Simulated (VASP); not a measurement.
# Y (P6_3/mmc) in VASP: further runs

Y is run at these levels: LDA; tasks: single point.

Everything below comes from runs of VASP 6.6.1. Logs are shortened: lines on timing, memory, paths and dates and some standing lists are left out, and cuts for length are marked.

## Step 1: The cell of the first run

Symmetry: P6_3/mmc, No. 194, hexagonal system. The conventional cell has a = 3.539 Å, b = 3.539 Å, c = 5.525 Å, α = 90.00°, β = 90.00°, γ = 120.00°. Within 4.5 Å of Y (site symmetry -6m2) lie 12 Y at 3.44 to 3.54 Å.

## Step 2: Single point, LDA

The input, INCAR:

```
ALGO = Normal ; EDIFF = 1E-6
ENCUT = 520 ; GGA = CA
ISIF = 2 ; ISMEAR = -1
LASPH = T ; LCHARG = F
LREAL = F ; LWAVE = F
NBANDS = 18 ; NELM = 100
PREC = Accurate ; SIGMA = 0.1
```

The input, KPOINTS:

```
k-points
0
Gamma
  2 2 1
```

The input, POSCAR:

```
Y
1.0
    3.5392700426      0.0000000000      0.0000000000
   -1.7696350213      3.0650977678      0.0000000000
    0.0000000000      0.0000000000      5.5248319794
Y
2
Direct
    0.3333333333      0.6666666667      0.2500000000
    0.6666666667      0.3333333333      0.7500000000
```

Potentials or basis: VASP PAW LDA potentials, release 64 (Y_sv).

The run is started by

```bash
$ cat potpaw_LDA.64/Y_sv/POTCAR > POTCAR
$ mpirun -np 1 vasp_std > vasp.out
```

OUTCAR:

```text
EDIFF = 1E-6
   ENCUT = 520
   GGA = CA
   ISIF = 2
   ISMEAR = -1
   LASPH = T
   LREAL = F
   NELM = 100
   PREC = Accurate

 ion  position               nearest neighbor table
   1  0.333  0.667  0.250-   2 3.44   2 3.44   2 3.44   2 3.44   2 3.44   2 3.44
   2  0.667  0.333  0.750-   1 3.44   1 3.44   1 3.44   1 3.44   1 3.44   1 3.44

  LATTYP: Found a hexagonal cell.
 ALAT       =     3.5392700426
 C/A-ratio  =     1.5610088840

  Lattice vectors:

 A1 = (   3.5392700426,   0.0000000000,   0.0000000000)
 A2 = (  -1.7696350213,   3.0650977678,   0.0000000000)
 A3 = (   0.0000000000,   0.0000000000,   5.5248319794)

Analysis of symmetry for initial positions (statically):
=====================================================================
 Subroutine PRICEL returns:
 Original cell was already a primitive cell.

 Routine SETGRP: Setting up the symmetry group for a
 hexagonal supercell.

 Subroutine GETGRP returns: Found 24 space group operations
 (whereof 12 operations were pure point group operations)
 out of a pool of 24 trial point group operations.

The static configuration has the point symmetry D_3d.
 The point group associated with its full space group is D_6h.

Analysis of symmetry for dynamics (positions and initial velocities):
=====================================================================
 Subroutine PRICEL returns:
 Original cell was already a primitive cell.

 Routine SETGRP: Setting up the symmetry group for a
 hexagonal supercell.

 Subroutine GETGRP returns: Found 24 space group operations
 (whereof 12 operations were pure point group operations)
 out of a pool of 24 trial point group operations.

The dynamic configuration has the point symmetry D_3d.
 The point group associated with its full space group is D_6h.

 Subroutine INISYM returns: Found 24 space group operations
 (whereof 12 operations are pure point group operations),
 and found     1 'primitive' translations

----------------------------------------------------------------------------------------

                                     Primitive cell

  volume of cell :      59.9345

  direct lattice vectors                    reciprocal lattice vectors
     3.539270043  0.000000000  0.000000000     0.282544137  0.163126934  0.000000000
    -1.769635021  3.065097768  0.000000000     0.000000000  0.326253867  0.000000000
     0.000000000  0.000000000  5.524831979     0.000000000  0.000000000  0.181000980

  length of vectors
     3.539270043  3.539270043  5.524831979     0.326253867  0.326253867  0.181000980

  position of ions in fractional coordinates (direct lattice)
     0.333333333  0.666666667  0.250000000
     0.666666667  0.333333333  0.750000000

  ion indices of the primitive-cell ions
   primitive index   ion index
                 1           1
                 2           2

----------------------------------------------------------------------------------------

 KPOINTS: k-points

Automatic generation of k-mesh.
 Grid dimensions read from file:
 generate k-points for:    2    2    1

 Generating k-lattice:

  Cartesian coordinates                     Fractional coordinates (reciprocal lattice)
     0.141272069  0.081563467  0.000000000     0.500000000  0.000000000  0.000000000
     0.000000000  0.163126934  0.000000000     0.000000000  0.500000000  0.000000000
     0.000000000  0.000000000  0.181000980     0.000000000  0.000000000  1.000000000

  Length of vectors
     0.163126934  0.163126934  0.181000980

  Shift w.r.t. Gamma in fractional coordinates (k-lattice)
     0.000000000  0.000000000  0.000000000

 Subroutine IBZKPT returns following result:
 ===========================================

 Found      2 irreducible k-points:

 Following reciprocal coordinates:
            Coordinates               Weight
  0.000000  0.000000  0.000000      1.000000
  0.500000  0.000000  0.000000      3.000000
   k-points           NKPTS =      2   k-points in BZ     NKDIM =      2   number of bands    NBANDS=     18
   number of dos      NEDOS =    301   number of ions     NIONS =      2
   total plane-waves  NPLWV =  32928
   dimension x,y,z NGX =    28 NGY =   28 NGZ =   42
   dimension x,y,z NGXF=    56 NGYF=   56 NGZF=   84
   ions per type =               2
   NGX,Y,Z   is equivalent  to a cutoff of  13.15, 13.15, 12.64 a.u.
   NGXF,Y,Z  is equivalent  to a cutoff of  26.30, 26.30, 25.28 a.u.
 SYSTEM =  unknown system
   PREC   = accura    normal or accurate (medium, high low for compatibility)
   ISTART =      0    job   : 0-new  1-cont  2-samecut
   ICHARG =      2    charge: 1-file 2-atom 10-const
   ISPIN  =      1    spin polarized calculation?
   LNONCOLLINEAR =      F non collinear calculations
   LSORBIT =      F    spin-orbit coupling
   LASPH  =      T    aspherical Exc in radial PAW
   ENCUT  =  520.0 eV  38.22 Ry    6.18 a.u.   6.58  6.58 10.27*2*pi/ulx,y,z
   NELM   =    100;   NELMIN=  2; NELMDL= -5     # of ELM steps
   EDIFF  = 0.1E-05   stopping-criterion for ELM
   LREAL  =      F    real-space projection
   EDIFFG = 0.1E-04   stopping-criterion for IOM
   NSW    =      0    number of steps for IOM
   IBRION =     -1    ionic relax: 0-MD 1-quasi-New 2-CG
   NFREE  =      0    steps in history (QN), initial steepest desc. (CG)
   ISIF   =      2    stress and relaxation
   ISYM   =      2    0-nonsym 1-usesym 2-fastsym
   POTIM  = 0.5000    time-step for ionic-motion
   TEBEG  =    0.0;   TEEND  =   0.0 temperature during run
   PSTRESS=    0.0 pullay stress
   NELECT =      22.0000    total number of electrons
   NUPDOWN=      -1.0000    fix difference up-down
   EMIN   =  10.00;   EMAX   =-10.00  energy-range for DOS
   EFERMI =   0.00;   METHOD = LEGACY
   ISMEAR =    -1;   SIGMA  =   0.10  broadening in eV -4-tet -1-fermi 0-gaus
   EFERMI_NEDOS =   21; number of points for ismear=-14 and -15
   IALGO  =     38    algorithm
   IMIX   =      4    mixing-type and parameters
     AMIX     =   0.40;   BMIX     =  1.00
     AMIX_MAG =   1.60;   BMIX_MAG =  1.00
  volume/ion in A,a.u.               =      29.97       202.23
  Fermi-wavevector in a.u.,A,eV,Ry     =   1.172168  2.215077 18.694117  1.373979
  Thomas-Fermi vector in A             =   2.308601
   LORBIT       =      0    0 simple, 1 ext, 2 COOP (PROOUT), +10 PAW based schemes
   GGA     = CA    functional components
   LHFCALC =     F    Hartree Fock is set to
   AEXX    =    0.0000 exact exchange contribution
   IVDW    =     0    specifies the selected vdW correction
   LEPSILON=     F    determine dielectric tensor
   LRPA    =     F    only Hartree local field effects (RPA)
 non-spin polarized calculation
  energy-cutoff  :      520.00
  volume of cell :       59.93
 maximum number of plane-waves:      1641
 NGX is ok and might be reduce to    28
   NGX = 13   NGY = 13   NGZ = 21

 number of electron      22.0000000 magnetization

 Free energy of the ion-electron system (eV)
  ---------------------------------------------------
  ext. energy  EPLUGINS =         0.00000000
  ---------------------------------------------------
  free energy    TOTEN  =       -15.54707403 eV

  energy without entropy =      -15.45151457  energy(sigma->0) =      -15.49929430

 E-fermi :   3.3198     XC(G=0):  -9.9969

 val. band max:        2.3124594170   @ k =   0.5000   0.0000   0.0000
 cond. band min:       3.3891446124   @ k =   0.5000   0.0000   0.0000
 fundamental gap:      1.0766851954
 Fermi energy:         3.3198483493

 k-point     1 :       0.0000    0.0000    0.0000
  band No.  band energies     occupation
      1     -38.9532      2.00000
      2     -38.8389      2.00000
      3     -19.5427      2.00000
      4     -18.7963      2.00000
      5     -18.7963      2.00000
      6     -18.7162      2.00000
[... 10 lines left out ...]
     17       6.1582      0.00000
     18       6.1582      0.00000

 k-point     2 :       0.5000    0.0000    0.0000
  band No.  band energies     occupation
      1     -38.8624      2.00000
      2     -38.8250      2.00000
      3     -19.3099      2.00000
      4     -19.1968      2.00000
      5     -19.1632      2.00000
      6     -18.9560      2.00000
[... 10 lines left out ...]
     17       9.1880      0.00000
     18       9.2816      0.00000

------------------------ aborting loop because EDIFF is reached ----------------------------------------

  FORCE on cell =-STRESS in cart. coord.  units (eV):
  Direction    XX          YY          ZZ          XY          YZ          ZX
  --------------------------------------------------------------------------------------
  -------------------------------------------------------------------------------------
  Total       -4.0843174     -4.0843174     -3.4577025     -0.0000000      0.0000000     -0.0000000
  in kB     -109.1824810   -109.1824810    -92.4317348     -0.0000000      0.0000000     -0.0000000
  external PRESSURE =    -103.5988989 kB  Pullay stress =       0.0000000 kB

 VOLUME and BASIS-vectors are now :
 -----------------------------------------------------------------------------
  energy-cutoff  :      520.00
  volume of cell :       59.93
      direct lattice vectors                 reciprocal lattice vectors
     3.539270043  0.000000000  0.000000000     0.282544137  0.163126934  0.000000000
    -1.769635021  3.065097768  0.000000000     0.000000000  0.326253867  0.000000000
     0.000000000  0.000000000  5.524831979     0.000000000  0.000000000  0.181000980

 POSITION                                       TOTAL-FORCE (eV/Angst)
 -----------------------------------------------------------------------------------
     -0.00000      2.04340      1.38121        -0.000000      0.000000      0.000000
      1.76964      1.02170      4.14362         0.000000     -0.000000      0.000000
 -----------------------------------------------------------------------------------
    total drift:                               -0.000000      0.000000     -0.000000

  FREE ENERGIE OF THE ION-ELECTRON SYSTEM (eV)
  ---------------------------------------------------
  free  energy   TOTEN  =       -15.5470740281 eV

  energy  without entropy=      -15.4515145659  energy(sigma->0) =      -15.49929430
```

It took 12 s on 1 thread of Intel Xeon 8259CL, shared host; peak memory 0.16 GiB.

What came out:

```yaml
Free_energy: -15.5471 eV
Pressure: -10.4 GPa
Band_gap_on_the_k_mesh: zero (bands 11 and 12 overlap by 1.18 eV)
```

Stress tensor (GPa, compression positive):
```
-10.92   0.00   0.00
  0.00 -10.92   0.00
  0.00   0.00  -9.24
```

Levels at points of the mesh, in eV from the Fermi level:
```
           k point  band 8  band 9  band 10  band 11  band 12  band 13
(0.00, 0.00, 0.00)  -21.99   -4.82    -1.99     1.25     1.79     1.79
(0.50, 0.00, 0.00)  -22.07   -1.72    -1.36    -1.01     0.07     1.39
```

Caveat: the k points lie up to 1.14 Å⁻¹ apart, too coarse for converged energies and pressures of a metal.

(Part 1 of 2 ends here.)

The gap in the log of VASP goes by the Fermi energy; the results here count the filled bands.